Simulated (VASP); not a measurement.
A run of VASP 6.6.1:

INCAR

```
SYSTEM = RbLuS2
PREC = Accurate
ENCUT = 520
EDIFF = 1E-6
ISMEAR = 0
SIGMA = 0.01
LREAL = .False.
LASPH = .True.
NELM = 100
ALGO = Normal
ISIF = 2
LWAVE = .False.
LCHARG = .False.
GGA = PS
NBANDS = 31
```

File KPOINTS:

```
Automatic mesh
0
Gamma
  6 6 6
  0 0 0
```

File POSCAR:

```
RbLuS2
1.0
    1.9417959962      1.1210964411      7.4512786389
   -1.9417959962      1.1210964411      7.4512786389
    0.0000000000     -2.2421928822      7.4512786389
Rb Lu S
1 1 2
Direct
    0.0000000000      0.0000000000      0.0000000000
    0.5000000000      0.5000000000      0.5000000000
    0.2311665302      0.2311665302      0.2311665302
    0.7688334698      0.7688334698      0.7688334698
```

Potentials or basis: VASP PAW PBE potentials, release 64 (Rb_sv, Lu, S).

Command:

```console
$ cat potpaw_PBE.64/Rb_sv/POTCAR potpaw_PBE.64/Lu/POTCAR potpaw_PBE.64/S/POTCAR > POTCAR
$ mpirun -np 1 vasp_std > vasp.out
```

Hardware: 1 thread of AMD EPYC 9R45 96-Core Processor (Zen 5) (shared host).

**Question.** Estimate the wall time of this run.

**Answer.** It took 3.6 min on 1 thread of AMD EPYC 9R45 96-Core Processor (Zen 5), with other jobs on the host, peak memory 0.47 GiB. Counts: scf iterations 15, k points 32.
